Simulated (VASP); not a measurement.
# BeZn2Te3 (P4/mmm) in VASP: single point with PBE

Aim: the single point of BeZn2Te3 with PBE.

Everything below comes from runs of VASP 6.6.1. Logs are shortened: lines on timing, memory, paths and dates and some standing lists are left out, and cuts for length are marked.

### Step 1. The cell of the first run

The structure is tetragonal, space group P4/mmm (No. 123). The conventional cell has a = 5.534 Å, b = 5.534 Å, c = 5.655 Å, α = 90.00°, β = 90.00°, γ = 90.00°. Be (site symmetry 4/mmm) has 2 Te at 2.83 Å within 3.7 Å. Within 3.6 Å of Zn (site symmetry mmm) lie 6 Te at 2.77 to 3.11 Å. Within 3.7 Å of Te (site symmetry 4mm) lie 2 Te at 2.82 to 2.83 Å and 4 Zn at 3.11 Å. Within 3.6 Å of Te (site symmetry 4/mmm) lie 4 Zn at 2.77 Å and 2 Be at 2.83 Å.

The cell was generated, and may not be a known phase.

### Step 2. Single point, PBE

The input, INCAR:

```
SYSTEM = BeZn2Te3
PREC = Accurate
ENCUT = 600
EDIFF = 1E-6
ISMEAR = 0
SIGMA = 0.2
LREAL = .FALSE.
LASPH = .TRUE.
NELM = 120
ALGO = Normal
ISIF = 2
LWAVE = .FALSE.
LCHARG = .TRUE.
GGA = PE
LELF = .TRUE.
LVHAR = .TRUE.
NBANDS = 31
GGA_COMPAT = .FALSE.
```

The input, KPOINTS:

```
Automatic mesh
0
G
  3 3 3
  0 0 0
```

The input, POSCAR:

```
BeZn2Te3
1.0
    5.5340169086      0.0000000000      0.0000000000
    0.0000000000      5.5340169086      0.0000000000
    0.0000000000      0.0000000000      5.6553849618
Be Zn Te
1 2 3
Direct
    0.5000000000      0.5000000000      0.0000000000
    0.0000000000      0.5000000000      0.5000000000
    0.5000000000      0.0000000000      0.5000000000
    0.0000000000      0.0000000000      0.2496226403
    0.0000000000      0.0000000000      0.7503773597
    0.5000000000      0.5000000000      0.5000000000
```

Potentials or basis: VASP PAW PBE potentials, release 64 (Be, Zn, Te).

Run with:

```console
$ cat potpaw_PBE.64/Be/POTCAR potpaw_PBE.64/Zn/POTCAR potpaw_PBE.64/Te/POTCAR > POTCAR
$ mpirun -np 1 vasp_std > vasp.out
```

OUTCAR:

```text
SYSTEM = BeZn2Te3
   PREC = Accurate
   ENCUT = 600
   EDIFF = 1E-6
   ISMEAR = 0
   LREAL = .FALSE.
   LASPH = .TRUE.
   NELM = 120
   ISIF = 2
   GGA = PE

 ion  position               nearest neighbor table
   1  0.500  0.500  0.000-   6 2.83   6 2.83
   2  0.000  0.500  0.500-   6 2.77   6 2.77   4 3.11   4 3.11   5 3.11   5 3.11
   3  0.500  0.000  0.500-   6 2.77   6 2.77   4 3.11   5 3.11   4 3.11   5 3.11
   4  0.000  0.000  0.250-   5 2.82   5 2.83   3 3.11   2 3.11   2 3.11   3 3.11
   5  0.000  0.000  0.750-   4 2.82   4 2.83   2 3.11   3 3.11   2 3.11   3 3.11
   6  0.500  0.500  0.500-   2 2.77   3 2.77   3 2.77   2 2.77   1 2.83   1 2.83

  LATTYP: Found a simple tetragonal cell.
 ALAT       =     5.5340169086
 C/A-ratio  =     1.0219312762

  Lattice vectors:

 A1 = (   5.5340169086,   0.0000000000,   0.0000000000)
 A2 = (   0.0000000000,   5.5340169086,   0.0000000000)
 A3 = (   0.0000000000,   0.0000000000,   5.6553849618)

Analysis of symmetry for initial positions (statically):
=====================================================================
 Subroutine PRICEL returns:
 Original cell was already a primitive cell.

 Routine SETGRP: Setting up the symmetry group for a
 simple tetragonal supercell.

 Subroutine GETGRP returns: Found 16 space group operations
 (whereof 16 operations were pure point group operations)
 out of a pool of 16 trial point group operations.

The static configuration has the point symmetry D_4h.

Analysis of symmetry for dynamics (positions and initial velocities):
=====================================================================
 Subroutine PRICEL returns:
 Original cell was already a primitive cell.

 Routine SETGRP: Setting up the symmetry group for a
 simple tetragonal supercell.

 Subroutine GETGRP returns: Found 16 space group operations
 (whereof 16 operations were pure point group operations)
 out of a pool of 16 trial point group operations.

The dynamic configuration has the point symmetry D_4h.

 Subroutine INISYM returns: Found 16 space group operations
 (whereof 16 operations are pure point group operations),
 and found     1 'primitive' translations

----------------------------------------------------------------------------------------

                                     Primitive cell

  volume of cell :     173.1981

  direct lattice vectors                    reciprocal lattice vectors
     5.534016909  0.000000000  0.000000000     0.180700568  0.000000000  0.000000000
     0.000000000  5.534016909  0.000000000     0.000000000  0.180700568  0.000000000
     0.000000000  0.000000000  5.655384962     0.000000000  0.000000000  0.176822622

  length of vectors
     5.534016909  5.534016909  5.655384962     0.180700568  0.180700568  0.176822622

  position of ions in fractional coordinates (direct lattice)
     0.500000000  0.500000000  0.000000000
     0.000000000  0.500000000  0.500000000
     0.500000000  0.000000000  0.500000000
     0.000000000  0.000000000  0.249622640
     0.000000000  0.000000000  0.750377360
     0.500000000  0.500000000  0.500000000

  ion indices of the primitive-cell ions
   primitive index   ion index
                 1           1
                 2           2
                 3           3
                 4           4
                 5           5
                 6           6

----------------------------------------------------------------------------------------

 KPOINTS: Automatic mesh

Automatic generation of k-mesh.
 Grid dimensions read from file:
 generate k-points for:    3    3    3

 Generating k-lattice:

  Cartesian coordinates                     Fractional coordinates (reciprocal lattice)
     0.060233523  0.000000000  0.000000000     0.333333333  0.000000000  0.000000000
     0.000000000  0.060233523  0.000000000     0.000000000  0.333333333  0.000000000
     0.000000000  0.000000000  0.058940874     0.000000000  0.000000000  0.333333333

  Length of vectors
     0.060233523  0.060233523  0.058940874

  Shift w.r.t. Gamma in fractional coordinates (k-lattice)
     0.000000000  0.000000000  0.000000000

 Subroutine IBZKPT returns following result:
 ===========================================

 Found      6 irreducible k-points:

 Following reciprocal coordinates:
            Coordinates               Weight
  0.000000  0.000000  0.000000      1.000000
  0.333333  0.000000  0.000000      4.000000
  0.333333  0.333333  0.000000      4.000000
  0.000000  0.000000  0.333333      2.000000
  0.333333  0.000000  0.333333      8.000000
  0.333333  0.333333  0.333333      8.000000
   k-points           NKPTS =      6   k-points in BZ     NKDIM =      6   number of bands    NBANDS=     31
   number of dos      NEDOS =    301   number of ions     NIONS =      6
   total plane-waves  NPLWV = 110592
   dimension x,y,z NGX =    48 NGY =   48 NGZ =   48
   dimension x,y,z NGXF=    96 NGYF=   96 NGZF=   96
   ions per type =               1   2   3
   NGX,Y,Z   is equivalent  to a cutoff of  14.42, 14.42, 14.11 a.u.
   NGXF,Y,Z  is equivalent  to a cutoff of  28.84, 28.84, 28.22 a.u.
 SYSTEM =  BeZn2Te3
   PREC   = accura    normal or accurate (medium, high low for compatibility)
   ISTART =      0    job   : 0-new  1-cont  2-samecut
   ICHARG =      2    charge: 1-file 2-atom 10-const
   ISPIN  =      1    spin polarized calculation?
   LNONCOLLINEAR =      F non collinear calculations
   LSORBIT =      F    spin-orbit coupling
   LASPH  =      T    aspherical Exc in radial PAW
   ENCUT  =  600.0 eV  44.10 Ry    6.64 a.u.  11.05 11.05 11.30*2*pi/ulx,y,z
   NELM   =    120;   NELMIN=  2; NELMDL= -5     # of ELM steps
   EDIFF  = 0.1E-05   stopping-criterion for ELM
   LREAL  =      F    real-space projection
   EDIFFG = 0.1E-04   stopping-criterion for IOM
   NSW    =      0    number of steps for IOM
   IBRION =     -1    ionic relax: 0-MD 1-quasi-New 2-CG
   NFREE  =      0    steps in history (QN), initial steepest desc. (CG)
   ISIF   =      2    stress and relaxation
   ISYM   =      2    0-nonsym 1-usesym 2-fastsym
   POTIM  = 0.5000    time-step for ionic-motion
   TEBEG  =    0.0;   TEEND  =   0.0 temperature during run
   PSTRESS=    0.0 pullay stress
   NELECT =      44.0000    total number of electrons
   NUPDOWN=      -1.0000    fix difference up-down
   EMIN   =  10.00;   EMAX   =-10.00  energy-range for DOS
   EFERMI =   0.00;   METHOD = LEGACY
   ISMEAR =     0;   SIGMA  =   0.20  broadening in eV -4-tet -1-fermi 0-gaus
   EFERMI_NEDOS =   21; number of points for ismear=-14 and -15
   IALGO  =     38    algorithm
   IMIX   =      4    mixing-type and parameters
     AMIX     =   0.40;   BMIX     =  1.00
     AMIX_MAG =   1.60;   BMIX_MAG =  1.00
  volume/ion in A,a.u.               =      28.87       194.80
  Fermi-wavevector in a.u.,A,eV,Ry     =   1.036839  1.959342 14.626742  1.075035
  Thomas-Fermi vector in A             =   2.171249
   LORBIT       =      0    0 simple, 1 ext, 2 COOP (PROOUT), +10 PAW based schemes
   GGA     = PE    functional components
   LHFCALC =     F    Hartree Fock is set to
   AEXX    =    0.0000 exact exchange contribution
   IVDW    =     0    specifies the selected vdW correction
   LEPSILON=     F    determine dielectric tensor
   LRPA    =     F    only Hartree local field effects (RPA)
 non-spin polarized calculation
 Gauss-broadening in eV      SIGMA  =   0.20
  energy-cutoff  :      600.00
  volume of cell :      173.20
 maximum number of plane-waves:      5791
 NGX is ok and might be reduce to    48

 number of electron      44.0000019 magnetization

 Free energy of the ion-electron system (eV)
  ---------------------------------------------------
  ext. energy  EPLUGINS =         0.00000000
  ---------------------------------------------------
  free energy    TOTEN  =       -12.61917418 eV

  energy without entropy =      -12.56527017  energy(sigma->0) =      -12.59222218

 E-fermi :   3.8852     XC(G=0):  -8.7548

 val. band max:        3.7223956055   @ k =   0.3333   0.0000   0.3333
 cond. band min:       4.0704841752   @ k =   0.3333   0.0000   0.3333
 fundamental gap:      0.3480885697
 Fermi energy:         3.8852222277

 k-point     1 :       0.0000    0.0000    0.0000
  band No.  band energies     occupation
      1      -9.1564      2.00000
      2      -7.9614      2.00000
      3      -5.2454      2.00000
      4      -3.2921      2.00000
      5      -3.1873      2.00000
      6      -3.1551      2.00000
[... 23 lines left out ...]
     30       8.6159      0.00000
     31       8.6159      0.00000

 k-point     2 :       0.3333    0.0000    0.0000
  band No.  band energies     occupation
      1      -8.9693      2.00000
      2      -8.0824      2.00000
      3      -5.2540      2.00000
      4      -3.3371      2.00000
      5      -3.2234      2.00000
      6      -3.1681      2.00000
[... 23 lines left out ...]
     30       9.0708      0.00000
     31       9.0879      0.00000

 k-point     3 :       0.3333    0.3333    0.0000
  band No.  band energies     occupation
      1      -8.8661      2.00000
      2      -8.0354      2.00000
      3      -5.2708      2.00000
      4      -3.3991      2.00000
      5      -3.3383      2.00000
      6      -3.2188      2.00000
[... 23 lines left out ...]
     30       8.5618      0.00000
     31       9.1599      0.00000

 k-point     4 :       0.0000    0.0000    0.3333
  band No.  band energies     occupation
      1      -8.7883      2.00000
      2      -7.8532      2.00000
      3      -6.8053      2.00000
      4      -3.1870      2.00000
      5      -3.1547      2.00000
      6      -3.1543      2.00000
[... 23 lines left out ...]
     30       8.0153      0.00000
     31       8.4586      0.00000

 k-point     5 :       0.3333    0.0000    0.3333
  band No.  band energies     occupation
      1      -8.5365      2.00000
      2      -7.9996      2.00000
      3      -6.8283      2.00000
      4      -3.3344      2.00000
      5      -3.1671      2.00000
      6      -3.1564      2.00000
[... 23 lines left out ...]
     30       8.7321      0.00000
     31       8.8287      0.00000

 k-point     6 :       0.3333    0.3333    0.3333
  band No.  band energies     occupation
      1      -8.3838      2.00000
      2      -7.9925      2.00000
      3      -6.8088      2.00000
      4      -3.3942      2.00000
      5      -3.3341      2.00000
      6      -3.1987      2.00000
[... 23 lines left out ...]
     30       8.1764      0.00000
     31       8.8053      0.00000

------------------------ aborting loop because EDIFF is reached ----------------------------------------

  FORCE on cell =-STRESS in cart. coord.  units (eV):
  Direction    XX          YY          ZZ          XY          YZ          ZX
  --------------------------------------------------------------------------------------
  -------------------------------------------------------------------------------------
  Total        0.0026886      0.0026886     -0.1233403      0.0000000     -0.0000000      0.0000000
  in kB        0.0248706      0.0248706     -1.1409657      0.0000000     -0.0000000      0.0000000
  external PRESSURE =      -0.3637415 kB  Pullay stress =       0.0000000 kB

 VOLUME and BASIS-vectors are now :
 -----------------------------------------------------------------------------
  energy-cutoff  :      600.00
  volume of cell :      173.20
      direct lattice vectors                 reciprocal lattice vectors
     5.534016909  0.000000000  0.000000000     0.180700568  0.000000000  0.000000000
     0.000000000  5.534016909  0.000000000     0.000000000  0.180700568  0.000000000
     0.000000000  0.000000000  5.655384962     0.000000000  0.000000000  0.176822622

 POSITION                                       TOTAL-FORCE (eV/Angst)
 -----------------------------------------------------------------------------------
      2.76701      2.76701      0.00000        -0.000000      0.000000      0.000000
      0.00000      2.76701      2.82769        -0.000000      0.000000      0.000000
      2.76701      0.00000      2.82769        -0.000000      0.000000      0.000000
      0.00000      0.00000      1.41171         0.000000      0.000000      0.010432
      0.00000      0.00000      4.24367        -0.000000      0.000000     -0.010432
      2.76701      2.76701      2.82769        -0.000000      0.000000      0.000000
 -----------------------------------------------------------------------------------
    total drift:                                0.000000      0.000000     -0.000000

  FREE ENERGIE OF THE ION-ELECTRON SYSTEM (eV)
  ---------------------------------------------------
  free  energy   TOTEN  =       -12.6191741762 eV

  energy  without entropy=      -12.5652701744  energy(sigma->0) =      -12.59222218
```

Wall time 68 s (1 thread of Intel Xeon (Emerald Rapids), shared host); peak memory 0.33 GiB.

What came out:

```yaml
Free_energy: -12.6192 eV
Pressure: 0.0 GPa
Largest_force: 0.010 eV/Å
Band_gap_on_the_k_mesh: zero (bands 22 and 23 overlap by 0.97 eV)
```

Forces on the atoms (eV/Å):
```
Be   0.000  0.000  0.000
Zn   0.000  0.000  0.000
Zn   0.000  0.000  0.000
Te   0.000  0.000  0.010
Te   0.000  0.000 -0.010
Te   0.000  0.000  0.000
```

Caveat: the k points lie up to 0.38 Å⁻¹ apart, too coarse for converged energies and pressures of a metal; spin-orbit coupling is left out, which moves the levels of the heavy elements.

The gap in the log of VASP goes by the Fermi energy; the results here count the filled bands.